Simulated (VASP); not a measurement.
# Cu (P6_3/mmc) in VASP: further runs, part 2 of 2

VASP 6.6.1.

## 3. Single point, r2SCAN

The input, POSCAR:

```
Cu
1.0
    0.0000000000      0.0000000000     -4.1497919523
   -3.7865331640     -2.1861559415      0.0000000000
    0.0000000000      4.3723118831      0.0000000000
Cu
6
Direct
    0.7500000000      0.6666666667      0.6666666667
    0.7500000000      1.0000000000      0.3333333333
    0.7500000000      0.3333333333      1.0000000000
    0.2500000000      0.3333333333      0.3333333333
    0.2500000000      0.6666666667      0.0000000000
    0.2500000000      0.0000000000      0.6666666667
```

The input, INCAR.step1:

```
SYSTEM = Cu
  PREC = Accurate
  ENCUT = 520
  ISMEAR = 0
  SIGMA = 0.1
  LREAL = .FALSE.
  LASPH = .TRUE.
  NELM = 60
  NBANDS = 42
  GGA = PE
  ALGO = Normal
  EDIFF = 1E-4
  LWAVE = .TRUE.
  LCHARG = .FALSE.
```

The input, INCAR.step2:

```
SYSTEM = Cu
  PREC = Accurate
  ENCUT = 520
  EDIFF = 1E-6
  ISMEAR = 0
  SIGMA = 0.1
  LREAL = .FALSE.
  LASPH = .TRUE.
  NELM = 60
  ALGO = Normal
  ISIF = 2
  LWAVE = .FALSE.
  LCHARG = .TRUE.
  METAGGA = R2SCAN
  LMIXTAU = .TRUE.
  LELF = .TRUE.
  LVHAR = .TRUE.
  NBANDS = 42
  ISTART = 1
```

The input, KPOINTS:

```
regular mesh
0
G
  8 12 12
  0 0 0
```

Potentials or basis: VASP PAW PBE potentials, release 64 (Cu).

Run with:

```sh
$ cat potpaw_PBE.64/Cu/POTCAR > POTCAR
$ cp INCAR.step1 INCAR
$ mpirun -np 1 vasp_std > vasp.out
$ cp INCAR.step2 INCAR
$ mpirun -np 1 vasp_std > vasp.out
```

OUTCAR:

```text
SYSTEM = Cu
   PREC = Accurate
   ENCUT = 520
   EDIFF = 1E-6
   ISMEAR = 0
   LREAL = .FALSE.
   LASPH = .TRUE.
   NELM = 60
   ISIF = 2
   METAGGA = R2SCAN
   ISTART = 1

 ion  position               nearest neighbor table
   1  0.750  0.667  0.667-   3 2.52   2 2.52   2 2.52   3 2.52   2 2.52   3 2.52   6 2.54   6 2.54
                             5 2.54   5 2.54   4 2.54   4 2.54
   2  0.750  0.000  0.333-   3 2.52   1 2.52   1 2.52   3 2.52   1 2.52   3 2.52   4 2.54   4 2.54
                             5 2.54   5 2.54   6 2.54   6 2.54
   3  0.750  0.333  0.000-   1 2.52   2 2.52   2 2.52   1 2.52   2 2.52   1 2.52   6 2.54   6 2.54
                             4 2.54   4 2.54   5 2.54   5 2.54
   4  0.250  0.333  0.333-   5 2.52   6 2.52   6 2.52   5 2.52   6 2.52   5 2.52   2 2.54   2 2.54
                             3 2.54   3 2.54   1 2.54   1 2.54
   5  0.250  0.667  0.000-   4 2.52   6 2.52   6 2.52   4 2.52   4 2.52   6 2.52   2 2.54   2 2.54
                             1 2.54   1 2.54   3 2.54   3 2.54
   6  0.250  0.000  0.667-   5 2.52   4 2.52   5 2.52   4 2.52   4 2.52   5 2.52   1 2.54   1 2.54
                             3 2.54   3 2.54   2 2.54   2 2.54
[... 7 lines left out ...]
 A1 = (  -3.7865331640,  -2.1861559415,   0.0000000000)
 A2 = (   0.0000000000,   4.3723118831,   0.0000000000)
 A3 = (   0.0000000000,   0.0000000000,  -4.1497919523)

Analysis of symmetry for initial positions (statically):
=====================================================================
 Subroutine PRICEL returns following result:

  LATTYP: Found a hexagonal cell.
 ALAT       =     2.5243554424
 C/A-ratio  =     1.6439016006

  Lattice vectors:

 A1 = (   2.5243554424,   0.0000000004,   0.0000000000)
 A2 = (  -1.2621777212,  -2.1861559418,   0.0000000000)
 A3 = (   0.0000000000,   0.0000000000,  -4.1497919523)

   3 primitive cells build up your supercell.

 Routine SETGRP: Setting up the symmetry group for a
 hexagonal supercell.

 Subroutine GETGRP returns: Found 24 space group operations
 (whereof 12 operations were pure point group operations)
 out of a pool of 24 trial point group operations.

The static configuration has the point symmetry D_3d.
 The point group associated with its full space group is D_6h.

Analysis of symmetry for dynamics (positions and initial velocities):
=====================================================================
 Subroutine PRICEL returns following result:

  LATTYP: Found a hexagonal cell.
 ALAT       =     2.5243554424
 C/A-ratio  =     1.6439016006

  Lattice vectors:

 A1 = (   2.5243554424,   0.0000000004,   0.0000000000)
 A2 = (  -1.2621777212,  -2.1861559418,   0.0000000000)
 A3 = (   0.0000000000,   0.0000000000,  -4.1497919523)

   3 primitive cells build up your supercell.

 Routine SETGRP: Setting up the symmetry group for a
 hexagonal supercell.

 Subroutine GETGRP returns: Found 24 space group operations
 (whereof 12 operations were pure point group operations)
 out of a pool of 24 trial point group operations.

The dynamic configuration has the point symmetry D_3d.
 The point group associated with its full space group is D_6h.

 Subroutine INISYM returns: Found 24 space group operations
 (whereof 12 operations are pure point group operations),
 and found     3 'primitive' translations

[... 54 lines left out ...]
  0.375000  0.000000  0.000000      2.000000
  0.500000  0.000000  0.000000      1.000000
  0.000000  0.083333  0.000000      6.000000
[... 16 lines left out ...]
  0.250000  0.333333  0.000000     12.000000
  0.375000  0.333333  0.000000     12.000000
 [... further k-points ...]
   k-points           NKPTS =     95   k-points in BZ     NKDIM =     95   number of bands    NBANDS=     42
   number of dos      NEDOS =    301   number of ions     NIONS =      6
   total plane-waves  NPLWV =  41472
   dimension x,y,z NGX =    32 NGY =   36 NGZ =   36
   dimension x,y,z NGXF=    64 NGYF=   72 NGZF=   72
   ions per type =               6
   NGX,Y,Z   is equivalent  to a cutoff of  12.82, 13.69, 13.69 a.u.
   NGXF,Y,Z  is equivalent  to a cutoff of  25.64, 27.38, 27.38 a.u.
 SYSTEM =  Cu
   PREC   = accura    normal or accurate (medium, high low for compatibility)
   ISTART =      1    job   : 0-new  1-cont  2-samecut
   ICHARG =      0    charge: 1-file 2-atom 10-const
   ISPIN  =      1    spin polarized calculation?
   LNONCOLLINEAR =      F non collinear calculations
   LSORBIT =      F    spin-orbit coupling
   LASPH  =      T    aspherical Exc in radial PAW
   ENCUT  =  520.0 eV  38.22 Ry    6.18 a.u.   7.72  8.13  8.13*2*pi/ulx,y,z
   NELM   =     60;   NELMIN=  2; NELMDL=  0     # of ELM steps
   EDIFF  = 0.1E-05   stopping-criterion for ELM
   LREAL  =      F    real-space projection
   EDIFFG = 0.1E-04   stopping-criterion for IOM
   NSW    =      0    number of steps for IOM
   IBRION =     -1    ionic relax: 0-MD 1-quasi-New 2-CG
   NFREE  =      0    steps in history (QN), initial steepest desc. (CG)
   ISIF   =      2    stress and relaxation
   ISYM   =      2    0-nonsym 1-usesym 2-fastsym
   POTIM  = 0.5000    time-step for ionic-motion
   TEBEG  =    0.0;   TEEND  =   0.0 temperature during run
   PSTRESS=    0.0 pullay stress
   NELECT =      66.0000    total number of electrons
   NUPDOWN=      -1.0000    fix difference up-down
   EMIN   =  10.00;   EMAX   =-10.00  energy-range for DOS
   EFERMI =   0.00;   METHOD = LEGACY
   ISMEAR =     0;   SIGMA  =   0.10  broadening in eV -4-tet -1-fermi 0-gaus
   EFERMI_NEDOS =   21; number of points for ismear=-14 and -15
   IALGO  =     38    algorithm
   IMIX   =      4    mixing-type and parameters
     AMIX     =   0.40;   BMIX     =  1.00
     AMIX_MAG =   1.60;   BMIX_MAG =  1.00
  volume/ion in A,a.u.               =      11.45        77.27
  Fermi-wavevector in a.u.,A,eV,Ry     =   1.615337  3.052544 35.501855  2.609313
  Thomas-Fermi vector in A             =   2.710101
   LORBIT       =      0    0 simple, 1 ext, 2 COOP (PROOUT), +10 PAW based schemes
   METAGGA = R2SCAN    functional components
   LHFCALC =     F    Hartree Fock is set to
   AEXX    =    0.0000 exact exchange contribution
   IVDW    =     0    specifies the selected vdW correction
   LEPSILON=     F    determine dielectric tensor
   LRPA    =     F    only Hartree local field effects (RPA)
 non-spin polarized calculation
 Gauss-broadening in eV      SIGMA  =   0.10
  energy-cutoff  :      520.00
  volume of cell :       68.70
 maximum number of plane-waves:      1878
 NGX is ok and might be reduce to    32
   NGX = 15   NGY = 17   NGZ = 17

 number of electron      65.9999988 magnetization

 Free energy of the ion-electron system (eV)
  ---------------------------------------------------
  ext. energy  EPLUGINS =         0.00000000
  ---------------------------------------------------
  free energy    TOTEN  =       -64.91227874 eV

  energy without entropy =      -64.90550648  energy(sigma->0) =      -64.90889261

 E-fermi :   7.7543     XC(G=0): -13.9529

 val. band max:        7.7274610761   @ k =   0.0000   0.1667   0.0000
 cond. band min:       7.7776576271   @ k =   0.0000   0.5000   0.0000
 fundamental gap:      0.0501965510
 Fermi energy:         7.7542513198

 k-point     1 :       0.0000    0.0000    0.0000
  band No.  band energies     occupation
      1      -2.1309      2.00000
      2       2.3529      2.00000
      3       3.3130      2.00000
      4       3.3130      2.00000
      5       3.4559      2.00000
      6       3.4559      2.00000
[... 1069 lines left out ...]
     41      18.7760      0.00000
     42      19.3004      0.00000

 [... further k-points ...]

------------------------ aborting loop because EDIFF is reached ----------------------------------------

  FORCE on cell =-STRESS in cart. coord.  units (eV):
  Direction    XX          YY          ZZ          XY          YZ          ZX
  --------------------------------------------------------------------------------------
  -------------------------------------------------------------------------------------
  Total        0.2699807      0.2699807      0.2910233     -0.0000000      0.0000000      0.0000000
  in kB        6.2959908      6.2959908      6.7867069     -0.0000000      0.0000000      0.0000000
  external PRESSURE =       6.4595629 kB  Pullay stress =       0.0000000 kB

 VOLUME and BASIS-vectors are now :
 -----------------------------------------------------------------------------
  energy-cutoff  :      520.00
  volume of cell :       68.70
      direct lattice vectors                 reciprocal lattice vectors
     0.000000000  0.000000000 -4.149791952     0.000000000  0.000000000 -0.240975936
    -3.786533164 -2.186155942  0.000000000    -0.264093818  0.000000000  0.000000000
     0.000000000  4.372311883  0.000000000    -0.132046909  0.228711955  0.000000000

 POSITION                                       TOTAL-FORCE (eV/Angst)
 -----------------------------------------------------------------------------------
     -2.52436      1.45744     -3.11234         0.000000     -0.000000      0.000000
      0.00000      1.45744     -3.11234         0.000000      0.000000      0.000000
     -1.26218     -0.72872     -3.11234         0.000000     -0.000000      0.000000
     -1.26218      0.72872     -1.03745        -0.000000      0.000000      0.000000
     -2.52436     -1.45744     -1.03745        -0.000000     -0.000000     -0.000000
      0.00000      2.91487     -1.03745         0.000000     -0.000000     -0.000000
 -----------------------------------------------------------------------------------
    total drift:                               -0.000000      0.000000     -0.000000

  FREE ENERGIE OF THE ION-ELECTRON SYSTEM (eV)
  ---------------------------------------------------
  free  energy   TOTEN  =       -64.9122787362 eV

  energy  without entropy=      -64.9055064772  energy(sigma->0) =      -64.90889261
```

Wall time 15 min (1 thread of Intel Xeon 8259CL, shared host); peak memory 0.33 GiB.

Results:

```yaml
Free_energy: -64.9123 eV
Pressure: 0.6 GPa
Band_gap_on_the_k_mesh: zero (bands 33 and 34 overlap by 5.68 eV)
```

Levels at points of the mesh, in eV from the Fermi level:
| k point | band 29 | band 30 | band 31 | band 32 | band 33 | band 34 | band 35 | band 36 | band 37 | band 38 |
| --- | --- | --- | --- | --- | --- | --- | --- | --- | --- | --- |
| (0.00, 0.00, 0.00) | -1.88 | -1.84 | -1.84 | -1.17 | 3.22 | 3.22 | 3.77 | 3.77 | 3.77 | 3.77 |
| (0.50, 0.00, 0.00) | -1.80 | -1.80 | -1.80 | -1.80 | 4.35 | 4.35 | 4.35 | 4.35 | 5.88 | 5.88 |
| (0.00, 0.50, 0.00) | -1.78 | -1.73 | -1.71 | -1.63 | 0.02 | 1.76 | 3.78 | 3.78 | 5.15 | 5.15 |
| (0.50, 0.50, 0.00) | -1.67 | -1.67 | -1.33 | -1.33 | -1.33 | -1.33 | 0.52 | 0.52 | 5.31 | 5.31 |

Caveat: the PAW data sets were made with another functional, which shifts forces and pressure a little.
